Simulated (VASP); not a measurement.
# BN (P6_3/mmc) in VASP: single point with PBE

Aim: the single point of BN with PBE.

Program: VASP 6.6.1. These are calculated values, not measurements. Logs are shortened: lines on timing, memory, paths and dates and some standing lists are left out, and cuts for length are marked.

**1. The cell of the first run**

Symmetry: P6_3/mmc, No. 194, hexagonal system. The conventional cell has a = 2.554 Å, b = 2.554 Å, c = 4.224 Å, α = 90.00°, β = 90.00°, γ = 120.00°. B (site symmetry -6m2) has 3 N at 1.47 Å within 2.0 Å. N (site symmetry -6m2) has 3 B at 1.47 Å within 2.0 Å.

**2. Single point, PBE (atoms moved along the polar distortion)**

The input, INCAR:

```
SYSTEM = BN
PREC = Accurate
ENCUT = 600
EDIFF = 1E-6
ISMEAR = 0
SIGMA = 0.01
LREAL = .False.
LASPH = .True.
NELM = 120
ALGO = Normal
ISIF = 2
LWAVE = .False.
LCHARG = .True.
GGA = PE
LELF = .True.
LVHAR = .True.
NBANDS = 16
GGA_COMPAT = .False.
```

The input, KPOINTS:

```
Automatic mesh
0
Gamma
  12 12 6
  0 0 0
```

The input, POSCAR:

```
BN
1.0
    2.5540675913      0.0000000000      0.0000000000
   -1.2770337957      2.2118874171      0.0000000000
    0.0000000000      0.0000000000      4.2238942781
B N
2 2
Direct
    0.3333333333      0.6666666667     -0.0630000000
    0.6666666667      0.3333333333      0.4370000000
    0.3333333333      0.6666666667      0.4370000000
    0.6666666667      0.3333333333      0.9370000000
```

Potentials or basis: VASP PAW PBE potentials, release 64 (B, N).

The run is started by

```bash
$ cat potpaw_PBE.64/B/POTCAR potpaw_PBE.64/N/POTCAR > POTCAR
$ mpirun -np 1 vasp_std > vasp.out
```

OUTCAR:

```text
SYSTEM = BN
   PREC = Accurate
   ENCUT = 600
   EDIFF = 1E-6
   ISMEAR = 0
   LREAL = .False.
   LASPH = .True.
   NELM = 120
   ISIF = 2
   GGA = PE

 ion  position               nearest neighbor table
   1  0.333  0.667  0.937-   4 1.47   4 1.47   4 1.47
   2  0.667  0.333  0.437-   3 1.47   3 1.47   3 1.47
   3  0.333  0.667  0.437-   2 1.47   2 1.47   2 1.47
   4  0.667  0.333  0.937-   1 1.47   1 1.47   1 1.47

  LATTYP: Found a hexagonal cell.
 ALAT       =     2.5540675913
 C/A-ratio  =     1.6537911105

  Lattice vectors:

 A1 = (   2.5540675913,   0.0000000000,   0.0000000000)
 A2 = (  -1.2770337957,   2.2118874171,   0.0000000000)
 A3 = (   0.0000000000,   0.0000000000,   4.2238942781)

Analysis of symmetry for initial positions (statically):
=====================================================================
 Subroutine PRICEL returns:
 Original cell was already a primitive cell.

 Routine SETGRP: Setting up the symmetry group for a
 hexagonal supercell.

 Subroutine GETGRP returns: Found 24 space group operations
 (whereof  6 operations were pure point group operations)
 out of a pool of 24 trial point group operations.

The static configuration has the point symmetry C_3v.
 The point group associated with its full space group is D_6h.

Analysis of symmetry for dynamics (positions and initial velocities):
=====================================================================
 Subroutine PRICEL returns:
 Original cell was already a primitive cell.

 Routine SETGRP: Setting up the symmetry group for a
 hexagonal supercell.

 Subroutine GETGRP returns: Found 24 space group operations
 (whereof  6 operations were pure point group operations)
 out of a pool of 24 trial point group operations.

The dynamic configuration has the point symmetry C_3v.
 The point group associated with its full space group is D_6h.

 Subroutine INISYM returns: Found 24 space group operations
 (whereof  6 operations are pure point group operations),
 and found     1 'primitive' translations

----------------------------------------------------------------------------------------

                                     Primitive cell

  volume of cell :      23.8621

  direct lattice vectors                    reciprocal lattice vectors
     2.554067591  0.000000000  0.000000000     0.391532316  0.226051288  0.000000000
    -1.277033796  2.211887417  0.000000000     0.000000000  0.452102576  0.000000000
     0.000000000  0.000000000  4.223894278     0.000000000  0.000000000  0.236748350

[... 90 lines left out ...]
   NSW    =      0    number of steps for IOM
   IBRION =     -1    ionic relax: 0-MD 1-quasi-New 2-CG
   NFREE  =      0    steps in history (QN), initial steepest desc. (CG)
   ISIF   =      2    stress and relaxation
   ISYM   =      2    0-nonsym 1-usesym 2-fastsym
   POTIM  = 0.5000    time-step for ionic-motion
   TEBEG  =    0.0;   TEEND  =   0.0 temperature during run
   PSTRESS=    0.0 pullay stress
   NELECT =      16.0000    total number of electrons
   NUPDOWN=      -1.0000    fix difference up-down
   EMIN   =  10.00;   EMAX   =-10.00  energy-range for DOS
   EFERMI =   0.00;   METHOD = LEGACY
   ISMEAR =     0;   SIGMA  =   0.01  broadening in eV -4-tet -1-fermi 0-gaus
   EFERMI_NEDOS =   21; number of points for ismear=-14 and -15
   IALGO  =     38    algorithm
   IMIX   =      4    mixing-type and parameters
     AMIX     =   0.40;   BMIX     =  1.00
     AMIX_MAG =   1.60;   BMIX_MAG =  1.00
  volume/ion in A,a.u.               =       5.97        40.26
  Fermi-wavevector in a.u.,A,eV,Ry     =   1.432887  2.707764 27.935017  2.053166
  Thomas-Fermi vector in A             =   2.552466
   LORBIT       =      0    0 simple, 1 ext, 2 COOP (PROOUT), +10 PAW based schemes
   GGA     = PE    functional components
   LHFCALC =     F    Hartree Fock is set to
   AEXX    =    0.0000 exact exchange contribution
   IVDW    =     0    specifies the selected vdW correction
   LEPSILON=     F    determine dielectric tensor
   LRPA    =     F    only Hartree local field effects (RPA)
 non-spin polarized calculation
 Gauss-broadening in eV      SIGMA  =   0.01
  energy-cutoff  :      600.00
  volume of cell :       23.86
 maximum number of plane-waves:       807
   NGX = 11   NGY = 11   NGZ = 17

 number of electron      16.0000000 magnetization

 Free energy of the ion-electron system (eV)
  ---------------------------------------------------
  ext. energy  EPLUGINS =         0.00000000
  ---------------------------------------------------
  free energy    TOTEN  =       -33.04022876 eV

  energy without entropy =      -33.04022876  energy(sigma->0) =      -33.04022876

 E-fermi :   8.7569     XC(G=0): -12.7343

 val. band max:        8.7167642418   @ k =   0.0833   0.0833   0.0000
 cond. band min:      11.8257581067   @ k =   0.5000   0.0000   0.3333
 fundamental gap:      3.1089938649
 Fermi energy:         8.7568761761

 k-point     1 :       0.0000    0.0000    0.0000
  band No.  band energies     occupation
      1     -12.9247      2.00000
      2      -8.7996      2.00000
      3      -2.6924      2.00000
      4       4.4077      2.00000
      5       4.4077      2.00000
      6       5.8206      2.00000
[... 433 lines left out ...]
      3      -1.3798      2.00000
      4       0.5546      2.00000
      5       0.9688      2.00000
      6       2.1601      2.00000
[... 8 lines left out ...]
     15      23.4596      0.00000
     16      24.6781      0.00000

 [... further k-points ...]

------------------------ aborting loop because EDIFF is reached ----------------------------------------

  FORCE on cell =-STRESS in cart. coord.  units (eV):
  Direction    XX          YY          ZZ          XY          YZ          ZX
  --------------------------------------------------------------------------------------
  -------------------------------------------------------------------------------------
  Total        0.5200150      0.5200150     10.7522434     -0.0000000     -0.0000000      0.0000000
  in kB       34.9154818     34.9154818    721.9401985     -0.0000000     -0.0000000      0.0000000
  external PRESSURE =     263.9237207 kB  Pullay stress =       0.0000000 kB

 VOLUME and BASIS-vectors are now :
 -----------------------------------------------------------------------------
  energy-cutoff  :      600.00
  volume of cell :       23.86
      direct lattice vectors                 reciprocal lattice vectors
     2.554067591  0.000000000  0.000000000     0.391532316  0.226051288  0.000000000
    -1.277033796  2.211887417  0.000000000     0.000000000  0.452102576  0.000000000
     0.000000000  0.000000000  4.223894278     0.000000000  0.000000000  0.236748350

 POSITION                                       TOTAL-FORCE (eV/Angst)
 -----------------------------------------------------------------------------------
     -0.00000      1.47459      3.95779        -0.000000      0.000000     -0.000000
      1.27703      0.73730      1.84584         0.000000     -0.000000     -0.000000
     -0.00000      1.47459      1.84584        -0.000000      0.000000     -0.000000
      1.27703      0.73730      3.95779        -0.000000      0.000000      0.000000
 -----------------------------------------------------------------------------------
    total drift:                               -0.000000      0.000000      0.000009

  FREE ENERGIE OF THE ION-ELECTRON SYSTEM (eV)
  ---------------------------------------------------
  free  energy   TOTEN  =       -33.0402287646 eV

  energy  without entropy=      -33.0402287646  energy(sigma->0) =      -33.04022876
```

Wall time 58 s (1 thread of Intel Xeon 8481C, shared host); peak memory 0.15 GiB.

Results:

```yaml
Free_energy: -33.0402 eV
Pressure: 26.4 GPa
Band_gap_on_the_k_mesh: 3.11 eV (least direct gap 4.72 eV)
```

Stress tensor (GPa, compression positive):
```
 3.49  0.00  0.00
 0.00  3.49  0.00
 0.00  0.00 72.19
```

Caveat: the cell differs from its parent crystal (atoms moved along the polar distortion); the stress differs along the axes, from 3 to 72 GPa. A k mesh can miss the band edges.
